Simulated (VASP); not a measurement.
# MgS (Fm-3m) in VASP: a series of runs

Runs on MgS. Level: r2SCAN. Tasks: relaxation of cell and atoms, single point.

Everything below comes from runs of VASP 6.6.1. Logs are shortened: lines on timing, memory, paths and dates and some standing lists are left out, and cuts for length are marked.

## (1) The cell of the first run

The structure is cubic, space group Fm-3m (No. 225). Conventional cell: a = 5.200 Å, b = 5.200 Å, c = 5.200 Å, α = 90.00°, β = 90.00°, γ = 90.00°. Within 3.4 Å of Mg (site symmetry m-3m) lie 6 S at 2.60 Å. S (site symmetry m-3m) has 6 Mg at 2.60 Å within 3.4 Å.

## (2) Relaxation of cell and atoms, r2SCAN

POSCAR

```
MgS
1.0
    0.0000000000      2.6000000000      2.6000000000
    2.6000000000      0.0000000000      2.6000000000
    2.6000000000      2.6000000000      0.0000000000
Mg S
1 1
Direct
    0.0000000000      0.0000000000      0.0000000000
    0.5000000000      0.5000000000      0.5000000000
```

INCAR.step1

```
SYSTEM = MgS
PREC = Accurate
ENCUT = 660
ISMEAR = 0
SIGMA = 0.02
LREAL = .FALSE.
LASPH = .TRUE.
NELM = 120
GGA = PE
ALGO = Normal
EDIFF = 1E-5
LWAVE = .TRUE.
LCHARG = .FALSE.
GGA_COMPAT = .FALSE.
IBRION = 2
ISIF = 3
EDIFFG = -0.005
NELMIN = 4
NSW = 100
```

INCAR.step2

```
SYSTEM = MgS
PREC = Accurate
ENCUT = 660
EDIFF = 1E-7
ISMEAR = 0
SIGMA = 0.02
LREAL = .FALSE.
LASPH = .TRUE.
NELM = 120
ALGO = Normal
ISIF = 3
LWAVE = .FALSE.
LCHARG = .FALSE.
METAGGA = R2SCAN
LMIXTAU = .TRUE.
IBRION = 2
NSW = 100
EDIFFG = -0.002
ISTART = 1
GGA_COMPAT = .FALSE.
NELMIN = 4
```

KPOINTS

```
regular mesh
0
G
  6 6 6
  0 0 0
```

Potentials or basis: VASP PAW PBE potentials, release 64 (Mg, S).

Launch:

```
$ cat potpaw_PBE.64/Mg/POTCAR potpaw_PBE.64/S/POTCAR > POTCAR
$ cp INCAR.step1 INCAR
$ mpirun -np 1 vasp_std > vasp.out
$ cp INCAR.step2 INCAR
$ mpirun -np 1 vasp_std > vasp.out
```

OUTCAR:

```text
SYSTEM = MgS
   PREC = Accurate
   ENCUT = 660
   EDIFF = 1E-7
   ISMEAR = 0
   LREAL = .FALSE.
   LASPH = .TRUE.
   NELM = 120
   ISIF = 3
   METAGGA = R2SCAN
   IBRION = 2
   NSW = 100
   EDIFFG = -0.002
   ISTART = 1
   NELMIN = 4

 ion  position               nearest neighbor table
   1  0.000  0.000  0.000-   2 2.60   2 2.60   2 2.60   2 2.60   2 2.60   2 2.60
   2  0.500  0.500  0.500-   1 2.60   1 2.60   1 2.60   1 2.60   1 2.60   1 2.60

  LATTYP: Found a face centered cubic cell.
 ALAT       =     5.2000000000

  Lattice vectors:

 A1 = (   0.0000000000,   2.6000000000,   2.6000000000)
 A2 = (   2.6000000000,   0.0000000000,   2.6000000000)
 A3 = (   2.6000000000,   2.6000000000,   0.0000000000)

Analysis of symmetry for initial positions (statically):
=====================================================================
 Subroutine PRICEL returns:
 Original cell was already a primitive cell.

 Routine SETGRP: Setting up the symmetry group for a
 face centered cubic supercell.

 Subroutine GETGRP returns: Found 48 space group operations
 (whereof 48 operations were pure point group operations)
 out of a pool of 48 trial point group operations.

The static configuration has the point symmetry O_h .

Analysis of symmetry for dynamics (positions and initial velocities):
=====================================================================
 Subroutine PRICEL returns:
 Original cell was already a primitive cell.

 Routine SETGRP: Setting up the symmetry group for a
 face centered cubic supercell.

 Subroutine GETGRP returns: Found 48 space group operations
 (whereof 48 operations were pure point group operations)
 out of a pool of 48 trial point group operations.

The dynamic configuration has the point symmetry O_h .

 Subroutine INISYM returns: Found 48 space group operations
 (whereof 48 operations are pure point group operations),
 and found     1 'primitive' translations

----------------------------------------------------------------------------------------

                                     Primitive cell

  volume of cell :      35.1520

  direct lattice vectors                    reciprocal lattice vectors
     0.000000000  2.600000000  2.600000000    -0.192307692  0.192307692  0.192307692
     2.600000000  0.000000000  2.600000000     0.192307692 -0.192307692  0.192307692
[... 65 lines left out ...]
   NGXF,Y,Z  is equivalent  to a cutoff of  28.94, 28.94, 28.94 a.u.
 SYSTEM =  MgS
   PREC   = accura    normal or accurate (medium, high low for compatibility)
   ISTART =      1    job   : 0-new  1-cont  2-samecut
   ICHARG =      0    charge: 1-file 2-atom 10-const
   ISPIN  =      1    spin polarized calculation?
   LNONCOLLINEAR =      F non collinear calculations
   LSORBIT =      F    spin-orbit coupling
   LASPH  =      T    aspherical Exc in radial PAW
   ENCUT  =  660.0 eV  48.51 Ry    6.96 a.u.   7.70  7.70  7.70*2*pi/ulx,y,z
   NELM   =    120;   NELMIN=  4; NELMDL=  0     # of ELM steps
   EDIFF  = 0.1E-06   stopping-criterion for ELM
   LREAL  =      F    real-space projection
   EDIFFG = -.2E-02   stopping-criterion for IOM
   NSW    =    100    number of steps for IOM
   IBRION =      2    ionic relax: 0-MD 1-quasi-New 2-CG
   NFREE  =      1    steps in history (QN), initial steepest desc. (CG)
   ISIF   =      3    stress and relaxation
   ISYM   =      2    0-nonsym 1-usesym 2-fastsym
   POTIM  = 0.5000    time-step for ionic-motion
   TEBEG  =    0.0;   TEEND  =   0.0 temperature during run
   PSTRESS=    0.0 pullay stress
   NELECT =       8.0000    total number of electrons
   NUPDOWN=      -1.0000    fix difference up-down
   EMIN   =  10.00;   EMAX   =-10.00  energy-range for DOS
   EFERMI =   0.00;   METHOD = LEGACY
   ISMEAR =     0;   SIGMA  =   0.02  broadening in eV -4-tet -1-fermi 0-gaus
   EFERMI_NEDOS =   21; number of points for ismear=-14 and -15
   IALGO  =     38    algorithm
   IMIX   =      4    mixing-type and parameters
     AMIX     =   0.40;   BMIX     =  1.00
     AMIX_MAG =   1.60;   BMIX_MAG =  1.00
  volume/ion in A,a.u.               =      17.58       118.61
  Fermi-wavevector in a.u.,A,eV,Ry     =   0.999512  1.888804 13.592558  0.999025
  Thomas-Fermi vector in A             =   2.131807
   LORBIT       =      0    0 simple, 1 ext, 2 COOP (PROOUT), +10 PAW based schemes
   METAGGA = R2SCAN    functional components
   LHFCALC =     F    Hartree Fock is set to
   AEXX    =    0.0000 exact exchange contribution
   IVDW    =     0    specifies the selected vdW correction
   LEPSILON=     F    determine dielectric tensor
   LRPA    =     F    only Hartree local field effects (RPA)
 conjugate gradient relaxation of ions
 non-spin polarized calculation
 Gauss-broadening in eV      SIGMA  =   0.02
  energy-cutoff  :      660.00
  volume of cell :       35.15
 maximum number of plane-waves:      1363
   NGX = 15   NGY = 15   NGZ = 15

--------------------------------------- Ionic step        1  -------------------------------------------

 number of electron       8.0000001 magnetization

 Free energy of the ion-electron system (eV)
  ---------------------------------------------------
  ext. energy  EPLUGINS =         0.00000000
  ---------------------------------------------------
  free energy    TOTEN  =       -15.50951852 eV

  energy without entropy =      -15.50951852  energy(sigma->0) =      -15.50951852

------------------------ aborting loop because EDIFF is reached ----------------------------------------

  FORCE on cell =-STRESS in cart. coord.  units (eV):
  Direction    XX          YY          ZZ          XY          YZ          ZX
  --------------------------------------------------------------------------------------
  -------------------------------------------------------------------------------------
  Total       -0.0634283     -0.0634283     -0.0634283      0.0000000      0.0000000      0.0000000
  in kB       -2.8909695     -2.8909695     -2.8909695      0.0000000      0.0000000      0.0000000
  external PRESSURE =      -2.8909695 kB  Pullay stress =       0.0000000 kB
[... 59 lines left out ...]
--------------------------------------- Ionic step        3  -------------------------------------------

 number of electron       8.0000001 magnetization

 Free energy of the ion-electron system (eV)
  ---------------------------------------------------
  ext. energy  EPLUGINS =         0.00000000
  ---------------------------------------------------
  free energy    TOTEN  =       -15.50964061 eV

  energy without entropy =      -15.50964061  energy(sigma->0) =      -15.50964061

 E-fermi :   3.6996     XC(G=0): -10.1142

 val. band max:        3.5445617604   @ k =   0.0000   0.0000   0.0000
 cond. band min:       6.9887304487   @ k =   0.5000   0.5000   0.0000
 fundamental gap:      3.4441686884
 Fermi energy:         3.6995880391

 k-point     1 :       0.0000    0.0000    0.0000
  band No.  band energies     occupation
      1      -9.6714      2.00000
      2       3.5446      2.00000
      3       3.5446      2.00000
      4       3.5446      2.00000
      5       8.2059      0.00000
      6      12.0702      0.00000
      7      12.0702      0.00000
      8      12.0702      0.00000
[... 192 lines left out ...]
  FREE ENERGIE OF THE ION-ELECTRON SYSTEM (eV)
  ---------------------------------------------------
  free  energy   TOTEN  =       -15.5096406128 eV

  energy  without entropy=      -15.5096406128  energy(sigma->0) =      -15.50964061

 reached required accuracy - stopping structural energy minimisation
```

OUTCAR.step1:

```text
SYSTEM = MgS
   PREC = Accurate
   ENCUT = 660
   ISMEAR = 0
   LREAL = .FALSE.
   LASPH = .TRUE.
   NELM = 120
   GGA = PE
   EDIFF = 1E-5
   IBRION = 2
   ISIF = 3
   EDIFFG = -0.005
   NELMIN = 4
   NSW = 100

[... 265 lines left out ...]
 fundamental gap:      2.7475427847
 Fermi energy:         3.7362107618

 k-point     1 :       0.0000    0.0000    0.0000
  band No.  band energies     occupation
      1      -8.9780      2.00000
      2       3.6207      2.00000
      3       3.6207      2.00000
      4       3.6207      2.00000
      5       7.2366      0.00000
      6      11.5810      0.00000
      7      11.5810      0.00000
      8      11.5810      0.00000
[... 192 lines left out ...]
  FREE ENERGIE OF THE ION-ELECTRON SYSTEM (eV)
  ---------------------------------------------------
  free  energy   TOTEN  =        -8.5008263446 eV

  energy  without entropy=       -8.5008263446  energy(sigma->0) =       -8.50082634

 reached required accuracy - stopping structural energy minimisation
```

Run time: 85 s. Hardware: 1 thread of Intel Xeon (Emerald Rapids), shared host; peak memory 0.2 GiB.

Results:

```
Free energy                           : -15.5096 eV
Relaxed volume                        : 17.51 Å³/atom
Relaxed cell                          : a = 3.672 Å, b = 3.672 Å, c = 3.672 Å, α = 60.00°, β = 60.00°, γ = 60.00°
Space group after relaxing (to 0.1 Å) : Fm-3m (No. 225)
Energy gained by relaxing             : 0.1 meV/atom
Ionic steps                           : 3
Pressure after relaxing               : 0.0 GPa
Band gap on the k mesh                : 3.44 eV (least direct gap 4.66 eV)
```

The path:
```csv
step,energy change (eV),largest force (eV/Å),pressure (GPa),volume (Å³)
1,0.0000,0.0000,-0.29,35.15
2,-0.0001,0.0000,0.08,34.99
3,-0.0001,0.0000,0.01,35.02
```

Final structure:
```
Mg S
1.0
     0.00000    2.59678    2.59678
     2.59678    0.00000    2.59678
     2.59678    2.59678    0.00000
Mg S
1 1
Direct
  0.00000 0.00000 0.00000
  0.50000 0.50000 0.50000
```

Caveat: the PAW data sets were made with another functional, which shifts forces and pressure a little. A k mesh can miss the band edges.

## (3) Single point, r2SCAN

This run uses another cell than the first one, of 17.61 Å³/atom.

POSCAR

```
MgS
1.0
    0.0000000000      2.6017870214      2.6017870214
    2.6017870214      0.0000000000      2.6017870214
    2.6017870214      2.6017870214      0.0000000000
Mg S
1 1
Direct
    0.0000000000      0.0000000000      0.0000000000
    0.5000000000      0.5000000000      0.5000000000
```

INCAR.step1

```
ALGO = Normal ; EDIFF = 1E-5
ENCUT = 660 ; GGA = PE
GGA_COMPAT = F ; ISMEAR = 0
LASPH = T ; LCHARG = F
LREAL = F ; LWAVE = T
NBANDS = 11 ; NELM = 120
PREC = Accurate ; SIGMA = 0.01
```

INCAR.step2

```
ALGO = Normal ; EDIFF = 1E-6
ENCUT = 660 ; GGA_COMPAT = F
ISIF = 2 ; ISMEAR = 0
ISTART = 1 ; LASPH = T
LCHARG = F ; LMIXTAU = T
LREAL = F ; LWAVE = F
METAGGA = R2SCAN ; NBANDS = 11
NELM = 120 ; PREC = Accurate
SIGMA = 0.01
```

KPOINTS

```
k-points
0
Gamma
  6 6 6
```

Potentials or basis: VASP PAW PBE potentials, release 64 (Mg, S).

Launch:

```
$ cat potpaw_PBE.64/Mg/POTCAR potpaw_PBE.64/S/POTCAR > POTCAR
$ cp INCAR.step1 INCAR
$ mpirun -np 1 vasp_std > vasp.out
$ cp INCAR.step2 INCAR
$ mpirun -np 1 vasp_std > vasp.out
```

Wall time 26 s (1 thread of Intel Xeon 8481C, shared host); peak memory 0.19 GiB.

It converged, with:

```
Free energy            : -15.5094 eV
Pressure               : -0.5 GPa
Band gap on the k mesh : 3.43 eV (least direct gap 4.61 eV)
```

Levels at points of the mesh, in eV from the valence-band top:
| k point | band 1 | band 2 | band 3 | band 4 | band 5 | band 6 | band 7 | band 8 |
| --- | --- | --- | --- | --- | --- | --- | --- | --- |
| (0.00, 0.00, 0.00) | -13.18 | 0.00 | 0.00 | 0.00 | 4.61 | 8.53 | 8.53 | 8.53 |
| (0.50, 0.00, 0.00) | -11.85 | -4.88 | -0.62 | -0.62 | 5.21 | 7.50 | 7.50 | 11.23 |
| (0.50, 0.50, 0.00) | -11.46 | -4.27 | -1.73 | -1.73 | 3.43 | 4.93 | 13.14 | 13.48 |

Caveat: the PAW data sets were made with another functional, which shifts forces and pressure a little. A k mesh can miss the band edges.

## (4) Single point, r2SCAN

This run uses another cell than the first one, of 17.61 Å³/atom.

POSCAR is that of step 3.

INCAR.step1

```
SYSTEM = MgS
PREC = Accurate
ENCUT = 660
ISMEAR = 0
SIGMA = 0.01
LREAL = .FALSE.
LASPH = .TRUE.
NELM = 120
NBANDS = 11
GGA = PE
ALGO = Normal
EDIFF = 1E-5
LWAVE = .TRUE.
LCHARG = .FALSE.
GGA_COMPAT = .FALSE.
```

INCAR.step2

```
SYSTEM = MgS
PREC = Accurate
ENCUT = 660
EDIFF = 1E-6
ISMEAR = 0
SIGMA = 0.01
LREAL = .FALSE.
LASPH = .TRUE.
NELM = 120
ALGO = Normal
ISIF = 2
LWAVE = .FALSE.
LCHARG = .FALSE.
METAGGA = R2SCAN
LMIXTAU = .TRUE.
NBANDS = 11
ISTART = 1
GGA_COMPAT = .FALSE.
```

KPOINTS

```
regular mesh
0
G
  6 6 6
  0 0 0
```

Launch:

```
$ cat potpaw_PBE.64/Mg/POTCAR potpaw_PBE.64/S/POTCAR > POTCAR
$ cp INCAR.step1 INCAR
$ mpirun -np 1 vasp_std > vasp.out
$ cp INCAR.step2 INCAR
$ mpirun -np 1 vasp_std > vasp.out
```

It took 26 s on 1 thread of Intel Xeon 8481C, shared host; peak memory 0.19 GiB.

Results (log left out):

- Free energy: -15.5094 eV
- Pressure: -0.5 GPa
- Band gap on the k mesh: 3.43 eV (least direct gap 4.61 eV)

Levels at points of the mesh, in eV from the valence-band top:
```tsv
k point	band 2	band 3	band 4	band 5	band 6	band 7
(0.00, 0.00, 0.00)	0.00	0.00	0.00	4.61	8.53	8.53
(0.50, 0.00, 0.00)	-4.88	-0.62	-0.62	5.21	7.50	7.50
(0.50, 0.50, 0.00)	-4.27	-1.73	-1.73	3.43	4.93	13.14
```

Caveat: the PAW data sets were made with another functional, which shifts forces and pressure a little.
